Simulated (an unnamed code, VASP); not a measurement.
Two plane-wave programs on Zn2SnO3

```
CELL_PARAMETERS angstrom
-1.71379 1.71379 7.37723
1.71379 -1.71379 7.37723
1.71379 1.71379 -7.37723
ATOMIC_POSITIONS crystal
Zn 0.67862 0.67862 0.00000
Zn 0.32138 0.32138 0.00000
Sn 0.00000 0.00000 0.00000
O 0.75000 0.25000 0.50000
O 0.10627 0.60627 0.50000
O 0.39373 0.89373 0.50000
```

Alike in both runs: functional PBE; k mesh 5 × 5 × 5; occupations gaussian, width 0.15 eV; no spin polarisation.

The unnamed code relaxed the structure, and its values are those at the end. VASP's run is a single point on that final structure, the one shown.

|  | VASP | unnamed code |
| --- | --- | --- |
| version | VASP 6.6.1 | unnamed code |
| potentials or method | VASP PAW PBE potentials, release 64 (Zn, Sn_d, O) | scalar-relativistic, plane waves, PAW |
| plane-wave cutoff (eV) | 520 | 420 |
| valence electrons in the cell | 56 | 56 |

```tsv
	VASP	unnamed code	unnamed code less VASP
gap on the k mesh at the Fermi level (eV)	none	none	-
pressure (GPa)	0.8	0.3	-0.51
rms of the force components (eV/Å)	0.008	0.011	+0.0026
```

A gap of «none» marks a metal or a gap that the smearing closes. With one functional, cell and mesh, what is left measures potentials, basis and numerics.

The k mesh is coarse, so the values compare programs but aren't converged.

Run times:

|  | unnamed code | VASP |
| --- | --- | --- |
| wall time | 35 s | not given |
| run on | 1 thread | 1 core |
| processor | Intel Xeon at 2.7 GHz | Intel Xeon Platinum 8488C (Sapphire Rapids) |
| launch command | `dft run input.yaml --threads 1 --pin off --max-ram 2560MiB --backend cpu --events-out ev --progress --plain --runs-dir out` | `mpirun -np 1 vasp_std > vasp.out` |

Each run was timed once on a shared host, so it is rough. The unnamed code's time covers its whole relaxation, of 6 steps. The unnamed code was a development build. These times show the scale of the cost.
